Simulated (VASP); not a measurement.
# Ti8HO16 (a cell with a defect) in VASP: relaxation of the atoms with PBE

Aim: the relaxation of the atoms of Ti8HO16 (a cell with a defect) with PBE.

All numbers are computed with VASP 6.6.1; they aren't measurements. Logs are shortened: lines on timing, memory, paths and dates and some standing lists are left out, and cuts for length are marked.

**1. The cell of the first run**

The cell holds a defect, 25 atoms: a = 6.567 Å, b = 6.567 Å, c = 7.530 Å, α = 115.85°, β = 115.85°, γ = 90.00°.

**2. Relaxation of the atoms, PBE (with an interstitial atom)**

Contents of INCAR:

```
SYSTEM = Ti8HO16
ALGO = Normal
EDIFF = 1E-7
EDIFFG = -0.02
ENCUT = 520
GGA = PE
IBRION = 2
ISIF = 2
ISMEAR = 0
KPAR = 4
LASPH = .TRUE.
LCHARG = .FALSE.
LREAL = Auto
LWAVE = .FALSE.
NELECT = 192.0
NELM = 100
NSW = 80
PREC = Accurate
SIGMA = 0.02
```

Contents of KPOINTS:

```
k-points
0
G
  3 3 3
  0 0 0
```

Contents of POSCAR:

```
Ti8HO16
1.0
    4.6433175447     -4.6433175447      0.0000000000
   -4.6433175447     -4.6433175447      0.0000000000
    0.0000000000      4.6433175447     -5.9277360028
Ti O H
8 16 1
Direct
    0.5000000000      0.0000000000      0.0000000000
    0.2500000000      0.7500000000      0.5000000000
    0.0000000000      0.5000000000      0.0000000000
    0.7500000000      0.2500000000      0.5000000000
    0.1250000000      0.1250000000      0.2500000000
    0.8750000000      0.8750000000      0.7500000000
    0.6250000000      0.6250000000      0.2500000000
    0.3750000000      0.3750000000      0.7500000000
    0.6250000000      0.9301285506      0.2500000000
    0.3750000000      0.6801285506      0.7500000000
    0.1250000000      0.4301285506      0.2500000000
    0.8750000000      0.1801285506      0.7500000000
    0.0551285506      0.2500000000      0.5000000000
    0.8051285506      1.0000000000      1.0000000000
    0.5551285506      0.7500000000      0.5000000000
    0.3051285506      0.5000000000      1.0000000000
    0.1948714494      1.0000000000      0.0000000000
    0.9448714494      0.7500000000      0.5000000000
    0.6948714494      0.5000000000      0.0000000000
    0.4448714494      0.2500000000      0.5000000000
    0.6250000000      0.3198714494      0.2500000000
    0.3750000000      0.0698714494      0.7500000000
    0.1250000000      0.8198714494      0.2500000000
    0.8750000000      0.5698714494      0.7500000000
    0.7058554482      0.6767292782      0.8745570631
```

Potentials or basis: VASP PAW PBE potentials, release 64 (Ti_sv, O, H).

Launch:

```
cat potpaw_PBE.64/Ti_sv/POTCAR potpaw_PBE.64/O/POTCAR potpaw_PBE.64/H/POTCAR > POTCAR
mpirun -np 4 vasp_std > vasp.out
```

OUTCAR:

```text
SYSTEM = Ti8HO16
   EDIFF = 1E-7
   EDIFFG = -0.02
   ENCUT = 520
   GGA = PE
   IBRION = 2
   ISIF = 2
   ISMEAR = 0
   LASPH = .TRUE.
   LREAL = Auto
   NELECT = 192.0
   NELM = 100
   NSW = 80
   PREC = Accurate

 ion  position               nearest neighbor table
   1  0.500  0.000  0.000-   9 1.96  10 1.96  21 1.96  22 1.96  14 2.00  17 2.00
   2  0.250  0.750  0.500-  10 1.96  11 1.96  22 1.96  23 1.96  15 2.00  18 2.00
   3  0.000  0.500  0.000-  11 1.96  12 1.96  23 1.96  24 1.96  16 2.00  19 2.00
   4  0.750  0.250  0.500-   9 1.96  12 1.96  21 1.96  24 1.96  13 2.00  20 2.00
   5  0.125  0.125  0.250-  13 1.96  14 1.96  17 1.96  20 1.96  11 2.00  23 2.00
   6  0.875  0.875  0.750-  14 1.96  15 1.96  17 1.96  18 1.96  12 2.00  24 2.00
   7  0.625  0.625  0.250-  15 1.96  16 1.96  18 1.96  19 1.96   9 2.00  21 2.00
   8  0.375  0.375  0.750-  13 1.96  16 1.96  19 1.96  20 1.96  10 2.00  22 2.00
   9  0.625  0.930  0.250-   1 1.96   4 1.96   7 2.00
  10  0.375  0.680  0.750-   1 1.96   2 1.96   8 2.00
  11  0.125  0.430  0.250-   2 1.96   3 1.96   5 2.00
  12  0.875  0.180  0.750-   3 1.96   4 1.96   6 2.00
  13  0.055  0.250  0.500-   5 1.96   8 1.96   4 2.00
  14  0.805  0.000  0.000-   5 1.96   6 1.96   1 2.00
[... 8 lines left out ...]
  23  0.125  0.820  0.250-   2 1.96   3 1.96   5 2.00
  24  0.875  0.570  0.750-   3 1.96   4 1.96   6 2.00
  25  0.706  0.677  0.875-

  LATTYP: Found a body centered tetragonal cell.
 ALAT       =     6.5666426461
 C/A-ratio  =     1.8054084324

  Lattice vectors:

 A1 = (   4.6433175447,   0.0000000000,   5.9277360028)
 A2 = (  -4.6433175447,   0.0000000000,   5.9277360028)
 A3 = (   0.0000000000,  -4.6433175447,  -5.9277360028)

Analysis of symmetry for initial positions (statically):
=====================================================================
 Subroutine PRICEL returns:
 Original cell was already a primitive cell.

 Routine SETGRP: Setting up the symmetry group for a
 body centered tetragonal supercell.

 Subroutine GETGRP returns: Found  1 space group operations
 (whereof  1 operations were pure point group operations)
 out of a pool of 16 trial point group operations.

The static configuration has the point symmetry C_1 .

Analysis of symmetry for dynamics (positions and initial velocities):
=====================================================================
 Subroutine PRICEL returns:
 Original cell was already a primitive cell.

 Routine SETGRP: Setting up the symmetry group for a
 body centered tetragonal supercell.

 Subroutine GETGRP returns: Found  1 space group operations
 (whereof  1 operations were pure point group operations)
 out of a pool of 16 trial point group operations.

The dynamic configuration has the point symmetry C_1 .

 Subroutine INISYM returns: Found  1 space group operations
 (whereof  1 operations are pure point group operations),
 and found     1 'primitive' translations

----------------------------------------------------------------------------------------

                                     Primitive cell

  volume of cell :     255.6087

  direct lattice vectors                    reciprocal lattice vectors
     4.643317545 -4.643317545  0.000000000     0.107681630 -0.107681630 -0.084349235
    -4.643317545 -4.643317545  0.000000000    -0.107681630 -0.107681630 -0.084349235
     0.000000000  4.643317545 -5.927736003     0.000000000  0.000000000 -0.168698471

  length of vectors
     6.566642646  6.566642646  7.529837444     0.174084635  0.174084635  0.168698471

  position of ions in fractional coordinates (direct lattice)
     0.500000000  0.000000000  0.000000000
     0.250000000  0.750000000  0.500000000
     0.000000000  0.500000000  0.000000000
     0.750000000  0.250000000  0.500000000
     0.125000000  0.125000000  0.250000000
     0.875000000  0.875000000  0.750000000
[... 17 lines left out ...]
     0.875000000  0.569871449  0.750000000
     0.705855448  0.676729278  0.874557063

  ion indices of the primitive-cell ions
   primitive index   ion index
                 1           1
                 2           2
                 3           3
                 4           4
                 5           5
                 6           6
[... 17 lines left out ...]
                24          24
[... 26 lines left out ...]
 Found     14 irreducible k-points:

 Following reciprocal coordinates:
            Coordinates               Weight
  0.000000  0.000000  0.000000      1.000000
  0.333333  0.000000  0.000000      2.000000
  0.000000 -0.333333  0.333333      2.000000
 -0.333333  0.000000  0.333333      2.000000
  0.000000  0.333333  0.000000      2.000000
  0.333333  0.333333  0.000000      2.000000
  0.333333 -0.333333  0.333333      2.000000
 -0.333333 -0.333333 -0.333333      2.000000
 -0.333333  0.333333  0.333333      2.000000
 -0.333333  0.333333  0.000000      2.000000
  0.333333  0.333333 -0.333333      2.000000
  0.000000  0.000000  0.333333      2.000000
  0.333333  0.000000  0.333333      2.000000
  0.000000 -0.333333 -0.333333      2.000000
   k-points           NKPTS =     14   k-points in BZ     NKDIM =     14   number of bands    NBANDS=    115
   number of dos      NEDOS =    301   number of ions     NIONS =     25
   total plane-waves  NPLWV = 140000
   dimension x,y,z NGX =    50 NGY =   50 NGZ =   56
   dimension x,y,z NGXF=   100 NGYF=  100 NGZF=  112
   ions per type =               8  16   1
   NGX,Y,Z   is equivalent  to a cutoff of  12.66, 12.66, 12.36 a.u.
   NGXF,Y,Z  is equivalent  to a cutoff of  25.32, 25.32, 24.73 a.u.
 SYSTEM =  Ti8HO16
   PREC   = accura    normal or accurate (medium, high low for compatibility)
   ISTART =      0    job   : 0-new  1-cont  2-samecut
   ICHARG =      2    charge: 1-file 2-atom 10-const
   ISPIN  =      1    spin polarized calculation?
   LNONCOLLINEAR =      F non collinear calculations
   LSORBIT =      F    spin-orbit coupling
   LASPH  =      T    aspherical Exc in radial PAW
   ENCUT  =  520.0 eV  38.22 Ry    6.18 a.u.  12.21 12.21 14.00*2*pi/ulx,y,z
   NELM   =    100;   NELMIN=  2; NELMDL= -5     # of ELM steps
   EDIFF  = 0.1E-06   stopping-criterion for ELM
   LREAL  =      T    real-space projection
   EDIFFG = -.2E-01   stopping-criterion for IOM
   NSW    =     80    number of steps for IOM
   IBRION =      2    ionic relax: 0-MD 1-quasi-New 2-CG
   NFREE  =      1    steps in history (QN), initial steepest desc. (CG)
   ISIF   =      2    stress and relaxation
   ISYM   =      2    0-nonsym 1-usesym 2-fastsym
   POTIM  = 0.5000    time-step for ionic-motion
   TEBEG  =    0.0;   TEEND  =   0.0 temperature during run
   PSTRESS=    0.0 pullay stress
   NELECT =     192.0000    total number of electrons
   NUPDOWN=      -1.0000    fix difference up-down
   EMIN   =  10.00;   EMAX   =-10.00  energy-range for DOS
   EFERMI =   0.00;   METHOD = LEGACY
   ISMEAR =     0;   SIGMA  =   0.02  broadening in eV -4-tet -1-fermi 0-gaus
   EFERMI_NEDOS =   21; number of points for ismear=-14 and -15
   IALGO  =     38    algorithm
   IMIX   =      4    mixing-type and parameters
     AMIX     =   0.40;   BMIX     =  1.00
     AMIX_MAG =   1.60;   BMIX_MAG =  1.00
  volume/ion in A,a.u.               =      10.22        69.00
  Fermi-wavevector in a.u.,A,eV,Ry     =   1.488161  2.812217 30.131793  2.214624
  Thomas-Fermi vector in A             =   2.601231
   LORBIT       =      0    0 simple, 1 ext, 2 COOP (PROOUT), +10 PAW based schemes
   GGA     = PE    functional components
   LHFCALC =     F    Hartree Fock is set to
   AEXX    =    0.0000 exact exchange contribution
   IVDW    =     0    specifies the selected vdW correction
   LEPSILON=     F    determine dielectric tensor
   LRPA    =     F    only Hartree local field effects (RPA)
 conjugate gradient relaxation of ions
 non-spin polarized calculation
 Gauss-broadening in eV      SIGMA  =   0.02
  energy-cutoff  :      520.00
  volume of cell :      255.61
 maximum number of plane-waves:      6906
 NGX is ok and might be reduce to    50

--------------------------------------- Ionic step        1  -------------------------------------------

 number of electron     192.0000003 magnetization

 Free energy of the ion-electron system (eV)
  ---------------------------------------------------
  ext. energy  EPLUGINS =         0.00000000
  ---------------------------------------------------
  free energy    TOTEN  =      -222.09346826 eV

  energy without entropy =     -222.09346826  energy(sigma->0) =     -222.09346826

------------------------ aborting loop because EDIFF is reached ----------------------------------------

  FORCE on cell =-STRESS in cart. coord.  units (eV):
  Direction    XX          YY          ZZ          XY          YZ          ZX
  --------------------------------------------------------------------------------------
  -------------------------------------------------------------------------------------
  Total       -9.7440162     -9.8239258     -6.2399730      0.2310583      0.6011436     -0.6728736
  in kB      -61.0763339    -61.5772144    -39.1126886      1.4482932      3.7680200     -4.2176295
  external PRESSURE =     -53.9220790 kB  Pullay stress =       0.0000000 kB
[... 158 lines left out ...]
  FREE ENERGIE OF THE ION-ELECTRON SYSTEM (eV)
  ---------------------------------------------------
  free  energy   TOTEN  =      -222.6032472694 eV

  energy  without entropy=     -222.6032472694  energy(sigma->0) =     -222.60324727

[... ionic steps 4 to 61 ...]

--------------------------------------- Ionic step       62  -------------------------------------------

 number of electron     192.0000006 magnetization

------------------------ aborting loop because EDIFF is reached ----------------------------------------
[... 113 lines left out ...]
--------------------------------------- Ionic step       64  -------------------------------------------

 number of electron     192.0000005 magnetization

 Free energy of the ion-electron system (eV)
  ---------------------------------------------------
  ext. energy  EPLUGINS =         0.00000000
  ---------------------------------------------------
  free energy    TOTEN  =      -224.51588382 eV

  energy without entropy =     -224.51588382  energy(sigma->0) =     -224.51588382

 E-fermi :   4.6828     XC(G=0): -11.2791

 val. band max:        4.5072212667   @ k =   0.0000   0.0000   0.0000
 cond. band min:       6.5546904071   @ k =   0.0000   0.0000   0.0000
 fundamental gap:      2.0474691403
 Fermi energy:         4.6827728900

 k-point     1 :       0.0000    0.0000    0.0000
  band No.  band energies     occupation
      1     -52.2881      2.00000
      2     -52.2749      2.00000
      3     -52.2655      2.00000
      4     -52.2575      2.00000
      5     -52.2261      2.00000
      6     -52.1973      2.00000
[... 1543 lines left out ...]
    107       7.5669      0.00000
    108       7.6519      0.00000
 [bands above 108 left out]

------------------------ aborting loop because EDIFF is reached ----------------------------------------

  FORCE on cell =-STRESS in cart. coord.  units (eV):
  Direction    XX          YY          ZZ          XY          YZ          ZX
  --------------------------------------------------------------------------------------
  -------------------------------------------------------------------------------------
  Total       -8.4301764     -4.6726338     -2.8441996      2.5847816      0.0126794     -0.0129979
  in kB      -52.8410726    -29.2884714    -17.8276881     16.2016339      0.0794753     -0.0814722
  external PRESSURE =     -33.3190774 kB  Pullay stress =       0.0000000 kB
[... 40 lines left out ...]
  FREE ENERGIE OF THE ION-ELECTRON SYSTEM (eV)
  ---------------------------------------------------
  free  energy   TOTEN  =      -224.5158838174 eV

  energy  without entropy=     -224.5158838174  energy(sigma->0) =     -224.51588382

 reached required accuracy - stopping structural energy minimisation
```

Run time: 85 min. Hardware: 4 MPI ranks of Intel Xeon 6975P-C (Granite Rapids), shared host; peak memory 0.59 GiB.

What came out:

| Item | Value |
| --- | --- |
| Free energy | -224.5159 eV |
| Energy gained by relaxing | 96.9 meV/atom |
| Ionic steps | 64 |
| Largest force after relaxing | 0.013 eV/Å |

Forces on the atoms (eV/Å):
```
Ti  -0.007 -0.002  0.003
Ti  -0.001  0.000  0.003
Ti   0.001 -0.003 -0.002
Ti   0.003 -0.003 -0.005
Ti   0.010  0.005 -0.004
Ti  -0.003  0.005 -0.002
Ti  -0.005 -0.006 -0.001
Ti   0.004  0.002 -0.012
O   -0.004  0.000 -0.002
O   -0.006  0.000 -0.001
O   -0.001  0.002  0.002
O   -0.006  0.005 -0.002
O    0.005 -0.005  0.001
O   -0.007  0.006 -0.002
O    0.003  0.003  0.000
O    0.000 -0.003  0.002
O   -0.003  0.005  0.001
O   -0.003  0.007  0.006
O    0.005  0.001  0.005
O   -0.004  0.000  0.000
O    0.003 -0.002  0.002
O    0.007 -0.009  0.001
O    0.001  0.001  0.001
O    0.004 -0.009 -0.004
H    0.003 -0.001  0.011
```

Step by step:
| step | energy change (eV) | largest force (eV/Å) | pressure (GPa) |
| --- | --- | --- | --- |
| 1 | 0.0000 | 2.1104 | -5.39 |
| 3 | -0.5098 | 1.4361 | -5.47 |
| 5 | -0.8617 | 2.3816 | -5.56 |
| 7 | -1.2282 | 2.3079 | -4.41 |
| 9 | -1.2431 | 2.0646 | -4.69 |
| 11 | -1.5872 | 3.6715 | -3.71 |
| 13 | -1.9412 | 1.4364 | -3.72 |
| 15 | -2.1319 | 0.9074 | -3.36 |
| 17 | -2.2364 | 0.5079 | -2.98 |
| 19 | -2.2852 | 1.0850 | -3.29 |
| 21 | -2.3311 | 0.3041 | -3.04 |
| 23 | -2.3537 | 0.3355 | -2.95 |
| 25 | -2.3664 | 0.3157 | -3.04 |
| 27 | -2.3751 | 0.4705 | -2.94 |
| 29 | -2.3840 | 0.1763 | -3.03 |
| 31 | -2.3933 | 0.1260 | -3.06 |
| 33 | -2.3977 | 0.1100 | -3.06 |
| 35 | -2.4034 | 0.1266 | -3.06 |
| 37 | -2.4068 | 0.1536 | -3.04 |
| 39 | -2.4098 | 0.0976 | -3.12 |
| 41 | -2.4127 | 0.0893 | -3.18 |
| 43 | -2.4154 | 0.1438 | -3.28 |
| 45 | -2.4168 | 0.0840 | -3.25 |
| 47 | -2.4183 | 0.0572 | -3.27 |
| 49 | -2.4189 | 0.0924 | -3.27 |
| 51 | -2.4203 | 0.0618 | -3.28 |
| 53 | -2.4211 | 0.0859 | -3.29 |
| 55 | -2.4215 | 0.0573 | -3.27 |
| 57 | -2.4219 | 0.0270 | -3.30 |
| 59 | -2.4221 | 0.0329 | -3.31 |
| 61 | -2.4222 | 0.0458 | -3.33 |
| 63 | -2.4223 | 0.0231 | -3.33 |
| 64 | -2.4224 | 0.0126 | -3.33 |

Final structure:
```yaml
crystal:
  lattice:
    - [4.64332, -4.64332, 0.00000]
    - [-4.64332, -4.64332, 0.00000]
    - [0.00000, 4.64332, -5.92774]
  atoms:
    - { symbol: Ti, position: [0.51793, 0.00245, 0.00058] }
    - { symbol: Ti, position: [0.27504, 0.75704, 0.50953] }
    - { symbol: Ti, position: [0.00159, 0.49793, 0.02187] }
    - { symbol: Ti, position: [0.73089, 0.23116, 0.48820] }
    - { symbol: Ti, position: [0.12824, 0.11674, 0.25441] }
    - { symbol: Ti, position: [0.90257, 0.89958, 0.75410] }
    - { symbol: Ti, position: [0.63131, 0.61604, 0.25323] }
    - { symbol: Ti, position: [0.35179, 0.37469, 0.75367] }
    - { symbol: O, position: [0.62686, 0.93038, 0.25110] }
    - { symbol: O, position: [0.39306, 0.68110, 0.75516] }
    - { symbol: O, position: [0.13164, 0.43445, 0.25900] }
    - { symbol: O, position: [0.88242, 0.18988, 0.75487] }
    - { symbol: O, position: [0.04966, 0.26054, 0.50575] }
    - { symbol: O, position: [0.80773, 0.01382, 0.00538] }
    - { symbol: O, position: [0.55822, 0.76379, 0.50508] }
    - { symbol: O, position: [0.29935, 0.50945, 0.00399] }
    - { symbol: O, position: [0.19780, 0.99887, 0.00639] }
    - { symbol: O, position: [0.94688, 0.74726, 0.50352] }
    - { symbol: O, position: [0.69383, 0.49654, 0.00515] }
    - { symbol: O, position: [0.44301, 0.24629, 0.50516] }
    - { symbol: O, position: [0.61946, 0.32248, 0.25531] }
    - { symbol: O, position: [0.36778, 0.07285, 0.75511] }
    - { symbol: O, position: [0.11983, 0.82231, 0.25475] }
    - { symbol: O, position: [0.83876, 0.58551, 0.75541] }
    - { symbol: H, position: [0.69019, 0.60558, 0.75784] }
```

Levels at points of the mesh, in eV from the Fermi level:
| k point | band 93 | band 94 | band 95 | band 96 | band 97 | band 98 | band 99 | band 100 |
| --- | --- | --- | --- | --- | --- | --- | --- | --- |
| (0.00, 0.00, 0.00) | -0.80 | -0.78 | -0.62 | -0.18 | 1.87 | 2.15 | 2.38 | 2.45 |

Caveat: the cell carries a net charge on a neutralising background, which shifts energy and pressure; the cell differs from its parent crystal (with an interstitial atom); the cell is charged against a uniform background, so pressure and absolute levels hang on convention.
